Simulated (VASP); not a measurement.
# CoSn (P6/mmm) in VASP: single point with PBEsol

Aim: the single point of CoSn with PBEsol.

Program: VASP 6.6.1. These are calculated values, not measurements. Logs are shortened: lines on timing, memory, paths and dates and some standing lists are left out, and cuts for length are marked.

### Step 1. The cell of the first run

It takes space group P6/mmm (No. 191, hexagonal). The conventional cell has a = 5.533 Å, b = 5.533 Å, c = 4.045 Å, α = 90.00°, β = 90.00°, γ = 120.00°. Co (site symmetry mmm) has 6 Sn at 2.58 to 2.77 Å and 4 Co at 2.77 Å within 3.4 Å. Sn (site symmetry -6m2) has 6 Co at 2.58 Å and 3 Sn at 3.19 Å within 3.4 Å. Sn (site symmetry 6/mmm) has 6 Co at 2.77 Å within 3.6 Å.

### Step 2. Single point, PBEsol (biaxial strain in the a-b plane: +6.0 %, then relaxed in part)

File INCAR:

```
ALGO = Fast
EDIFF = 1E-7
ENCUT = 520
GGA = PS
ISIF = 2
ISMEAR = 0
LASPH = T
LCHARG = F
LREAL = F
LWAVE = F
NBANDS = 44
NELM = 80
PREC = Accurate
SIGMA = 0.1
```

File KPOINTS:

```
k-points
0
Gamma
  12 12 8
```

File POSCAR:

```
CoSn
1.0
    5.5328987637      0.0000000000      0.0000000000
   -2.7664493818      4.7916308859      0.0000000000
    0.0000000000      0.0000000000      4.0451796689
Co Sn
3 3
Direct
    0.0000000000      0.5000000000      0.0000000000
    0.5000000000      0.5000000000      0.0000000000
    0.5000000000      0.0000000000      0.0000000000
    0.6666666667      0.3333333333      0.5000000000
    0.3333333333      0.6666666667      0.5000000000
    0.0000000000      0.0000000000      0.0000000000
```

Potentials or basis: VASP PAW PBE potentials, release 64 (Co, Sn_d).

Started as:

```sh
> cat potpaw_PBE.64/Co/POTCAR potpaw_PBE.64/Sn_d/POTCAR > POTCAR
> mpirun -np 1 vasp_std > vasp.out
```

OUTCAR:

```text
EDIFF = 1E-7
   ENCUT = 520
   GGA = PS
   ISIF = 2
   ISMEAR = 0
   LASPH = T
   LREAL = F
   NELM = 80
   PREC = Accurate

 ion  position               nearest neighbor table
   1  0.000  0.500  0.000-   4 2.58   5 2.58   4 2.58   5 2.58   6 2.77   6 2.77   3 2.77   3 2.77
                             2 2.77   2 2.77
   2  0.500  0.500  0.000-   4 2.58   5 2.58   4 2.58   5 2.58   3 2.77   3 2.77   6 2.77   6 2.77
                             1 2.77   1 2.77
   3  0.500  0.000  0.000-   4 2.58   5 2.58   4 2.58   5 2.58   2 2.77   2 2.77   1 2.77   1 2.77
                             6 2.77   6 2.77
   4  0.667  0.333  0.500-   3 2.58   3 2.58   1 2.58   1 2.58   2 2.58   2 2.58   5 3.19   5 3.19
                             5 3.19
   5  0.333  0.667  0.500-   3 2.58   3 2.58   1 2.58   1 2.58   2 2.58   2 2.58   4 3.19   4 3.19
                             4 3.19
   6  0.000  0.000  0.000-   1 2.77   1 2.77   2 2.77   2 2.77   3 2.77   3 2.77

  LATTYP: Found a hexagonal cell.
 ALAT       =     5.5328987637
 C/A-ratio  =     0.7311139859

  Lattice vectors:

 A1 = (   5.5328987637,   0.0000000000,   0.0000000000)
 A2 = (  -2.7664493818,   4.7916308859,   0.0000000000)
 A3 = (   0.0000000000,   0.0000000000,   4.0451796689)

Analysis of symmetry for initial positions (statically):
=====================================================================
 Subroutine PRICEL returns:
 Original cell was already a primitive cell.

 Routine SETGRP: Setting up the symmetry group for a
 hexagonal supercell.

 Subroutine GETGRP returns: Found 24 space group operations
 (whereof 24 operations were pure point group operations)
 out of a pool of 24 trial point group operations.

The static configuration has the point symmetry D_6h.

Analysis of symmetry for dynamics (positions and initial velocities):
=====================================================================
 Subroutine PRICEL returns:
 Original cell was already a primitive cell.

 Routine SETGRP: Setting up the symmetry group for a
 hexagonal supercell.

 Subroutine GETGRP returns: Found 24 space group operations
 (whereof 24 operations were pure point group operations)
 out of a pool of 24 trial point group operations.

The dynamic configuration has the point symmetry D_6h.

 Subroutine INISYM returns: Found 24 space group operations
[... 105 lines left out ...]
   EDIFF  = 0.1E-06   stopping-criterion for ELM
   LREAL  =      F    real-space projection
   EDIFFG = 0.1E-05   stopping-criterion for IOM
   NSW    =      0    number of steps for IOM
   IBRION =     -1    ionic relax: 0-MD 1-quasi-New 2-CG
   NFREE  =      0    steps in history (QN), initial steepest desc. (CG)
   ISIF   =      2    stress and relaxation
   ISYM   =      2    0-nonsym 1-usesym 2-fastsym
   POTIM  = 0.5000    time-step for ionic-motion
   TEBEG  =    0.0;   TEEND  =   0.0 temperature during run
   PSTRESS=    0.0 pullay stress
   NELECT =      69.0000    total number of electrons
   NUPDOWN=      -1.0000    fix difference up-down
   EMIN   =  10.00;   EMAX   =-10.00  energy-range for DOS
   EFERMI =   0.00;   METHOD = LEGACY
   ISMEAR =     0;   SIGMA  =   0.10  broadening in eV -4-tet -1-fermi 0-gaus
   EFERMI_NEDOS =   21; number of points for ismear=-14 and -15
   IALGO  =     68    algorithm
   IMIX   =      4    mixing-type and parameters
     AMIX     =   0.40;   BMIX     =  1.00
     AMIX_MAG =   1.60;   BMIX_MAG =  1.00
  volume/ion in A,a.u.               =      17.87       120.62
  Fermi-wavevector in a.u.,A,eV,Ry     =   1.413296  2.670743 27.176365  1.997406
  Thomas-Fermi vector in A             =   2.534956
   LORBIT       =      0    0 simple, 1 ext, 2 COOP (PROOUT), +10 PAW based schemes
   GGA     = PS    functional components
   LHFCALC =     F    Hartree Fock is set to
   AEXX    =    0.0000 exact exchange contribution
   IVDW    =     0    specifies the selected vdW correction
   LEPSILON=     F    determine dielectric tensor
   LRPA    =     F    only Hartree local field effects (RPA)
 non-spin polarized calculation
 RMM-DIIS sequential band-by-band and
 Gauss-broadening in eV      SIGMA  =   0.10
  energy-cutoff  :      520.00
  volume of cell :      107.24
 maximum number of plane-waves:      2913
 NGX is ok and might be reduce to    42

 number of electron      69.0000044 magnetization

 Free energy of the ion-electron system (eV)
  ---------------------------------------------------
  ext. energy  EPLUGINS =         0.00000000
  ---------------------------------------------------
  free energy    TOTEN  =       -36.39845655 eV

  energy without entropy =      -36.38651932  energy(sigma->0) =      -36.39248794

 E-fermi :   9.0181     XC(G=0): -11.6456

 val. band max:        9.0121834663   @ k =   0.5000  -0.0000   0.3750
 cond. band min:       9.0195563774   @ k =   0.1667   0.0833   0.0000
 fundamental gap:      0.0073729112
 Fermi energy:         9.0181218636

 k-point     1 :       0.0000    0.0000    0.0000
  band No.  band energies     occupation
      1     -12.4579      2.00000
      2     -12.3563      2.00000
      3     -12.3563      2.00000
      4     -12.1996      2.00000
      5     -12.1996      2.00000
      6     -12.1086      2.00000
[... 1117 lines left out ...]
     43      14.2527      0.00000
     44      15.2022      0.00000

 [... further k-points ...]

------------------------ aborting loop because EDIFF is reached ----------------------------------------

  FORCE on cell =-STRESS in cart. coord.  units (eV):
  Direction    XX          YY          ZZ          XY          YZ          ZX
  --------------------------------------------------------------------------------------
  -------------------------------------------------------------------------------------
  Total       -9.2811301     -9.2811301     -0.0785463     -0.0000000      0.0000000      0.0000000
  in kB     -138.6556422   -138.6556422     -1.1734444     -0.0000000      0.0000000      0.0000000
  external PRESSURE =     -92.8282429 kB  Pullay stress =       0.0000000 kB

 VOLUME and BASIS-vectors are now :
 -----------------------------------------------------------------------------
  energy-cutoff  :      520.00
  volume of cell :      107.24
      direct lattice vectors                 reciprocal lattice vectors
     5.532898764  0.000000000  0.000000000     0.180737086  0.104348605  0.000000000
    -2.766449382  4.791630886  0.000000000     0.000000000  0.208697211  0.000000000
     0.000000000  0.000000000  4.045179669     0.000000000  0.000000000  0.247207808

 POSITION                                       TOTAL-FORCE (eV/Angst)
 -----------------------------------------------------------------------------------
     -1.38322      2.39582      0.00000         0.000000      0.000000      0.000000
      1.38322      2.39582      0.00000         0.000000      0.000000      0.000000
      2.76645      0.00000      0.00000         0.000000      0.000000      0.000000
      2.76645      1.59721      2.02259        -0.000000      0.000000      0.000000
     -0.00000      3.19442      2.02259         0.000000     -0.000000     -0.000000
      0.00000      0.00000      0.00000         0.000000      0.000000      0.000000
 -----------------------------------------------------------------------------------
    total drift:                                0.000000      0.000000     -0.000000

  FREE ENERGIE OF THE ION-ELECTRON SYSTEM (eV)
  ---------------------------------------------------
  free  energy   TOTEN  =       -36.3984565502 eV

  energy  without entropy=      -36.3865193222  energy(sigma->0) =      -36.39248794
```

OSZICAR:

```text
N       E                     dE             d eps       ncg     rms          rms(c)
DAV:   1     0.689597690145E+03    0.68960E+03   -0.31432E+04  8440   0.244E+03
DAV:   2     0.707108611601E+02   -0.61889E+03   -0.60012E+03  8360   0.602E+02
DAV:   3    -0.337173037117E+02   -0.10443E+03   -0.10099E+03  8524   0.223E+02
DAV:   4    -0.393299244001E+02   -0.56126E+01   -0.55591E+01  9520   0.578E+01
DAV:   5    -0.395031611211E+02   -0.17324E+00   -0.17313E+00 11196   0.932E+00    0.157E+01
RMM:   6    -0.438346659354E+02   -0.43315E+01   -0.46120E+01  8984   0.448E+01    0.224E+01
RMM:   7    -0.366808826683E+02    0.71538E+01   -0.14603E+01  8814   0.279E+01    0.389E+00
RMM:   8    -0.364093141869E+02    0.27157E+00   -0.75687E-01  9504   0.447E+00    0.132E+00
RMM:   9    -0.363962795194E+02    0.13035E-01   -0.12859E-01 10927   0.233E+00    0.365E-01
RMM:  10    -0.363980045291E+02   -0.17250E-02   -0.33035E-02 12188   0.970E-01    0.178E-01
RMM:  11    -0.363983930311E+02   -0.38850E-03   -0.60085E-03 14430   0.436E-01    0.104E-01
RMM:  12    -0.363984341312E+02   -0.41100E-04   -0.10608E-03 13750   0.188E-01    0.421E-02
RMM:  13    -0.363984463893E+02   -0.12258E-04   -0.31569E-04 14719   0.904E-02    0.151E-02
RMM:  14    -0.363984548723E+02   -0.84829E-05   -0.88706E-05 14582   0.418E-02    0.880E-03
RMM:  15    -0.363984555582E+02   -0.68594E-06   -0.16803E-05 12819   0.230E-02    0.340E-03
RMM:  16    -0.363984563815E+02   -0.82330E-06   -0.80373E-06 13612   0.117E-02    0.179E-03
RMM:  17    -0.363984565007E+02   -0.11923E-06   -0.15648E-06  9621   0.611E-03    0.815E-04
RMM:  18    -0.363984565502E+02   -0.49513E-07   -0.70668E-07  6196   0.360E-03
   1 F= -.36398457E+02 E0= -.36392488E+02  d E =-.119372E-01
```

stdout:

```text
POSCAR found type information on POSCAR CoSn
 POSCAR found :  2 types and       6 ions
 scaLAPACK will be used
 -----------------------------------------------------------------------------
|                                                                             |
|                                                                             |
|     You enforced a specific xc type in the INCAR file but a different       |
|     I HOPE YOU KNOW WHAT YOU ARE DOING!                                     |
|                                                                             |
 -----------------------------------------------------------------------------

 LDA part: xc-table for (Slater+PW92), standard interpolation
 POSCAR, INCAR and KPOINTS ok, starting setup
 FFT: planning ... GRIDC
 FFT: planning ... GRID_SOFT
 FFT: planning ... GRID
 WAVECAR not read
 entering main loop
WARNING in EDDRMM: call to ZHEGV failed, returncode =   6  3     42
WARNING in EDDRMM: call to ZHEGV failed, returncode =   8  4     44
 num prob WARNING in EDDRMM: call to ZHEGV failed, returncode =   8  4     43
WARNING in EDDRMM: call to ZHEGV failed, returncode =   8  4     42
WARNING in EDDRMM: call to ZHEGV failed, returncode =   8  4     43
 num prob  num prob WARNING in EDDRMM: call to ZHEGV failed, returncode =   8  4     43
 num prob  num prob  num prob  num prob  num prob  num prob  num prob  num prob  num prob RMM:  18    -0.363984565502E+02   -0.49513E-07   -0.70668E-07  6196   0.360E-03
```

Run time: 4.7 min. Hardware: 1 thread of Intel Xeon 6975P-C (Granite Rapids), shared host; peak memory 0.47 GiB.

What came out:

```yaml
Free_energy: -36.3985 eV
Pressure: -9.3 GPa
Band_gap_on_the_k_mesh: zero (an odd number of electrons rules out a gap without spin polarisation)
```

Levels at points of the mesh, in eV from the Fermi level:
```csv
k point,band 30,band 31,band 32,band 33,band 34,band 35,band 36,band 37,band 38,band 39
"(0.00, 0.00, 0.00)",-0.60,-0.60,-0.58,-0.58,-0.51,0.16,0.23,1.11,1.11,3.60
"(0.50, 0.00, 0.00)",-0.94,-0.75,-0.60,-0.57,0.40,1.27,1.35,2.11,2.41,3.15
"(0.00, 0.00, 0.50)",-0.88,-0.88,-0.71,-0.71,-0.59,-0.54,-0.54,-0.48,0.16,0.97
"(0.50, 0.00, 0.50)",-1.11,-0.89,-0.67,-0.65,-0.57,-0.39,-0.32,0.25,0.85,3.55
```

Caveat: the cell differs from its parent crystal (biaxial strain in the a-b plane: +6.0 %, then relaxed in part); the stress differs along the axes, from -14 to -0 GPa; the PAW data sets were made with another functional, which shifts forces and pressure a little; spin-orbit coupling is left out, which moves the levels of the heavy elements; the run has no spin polarisation. Spin polarisation is off, so any magnetic state and its effect on volume and gap are missing.
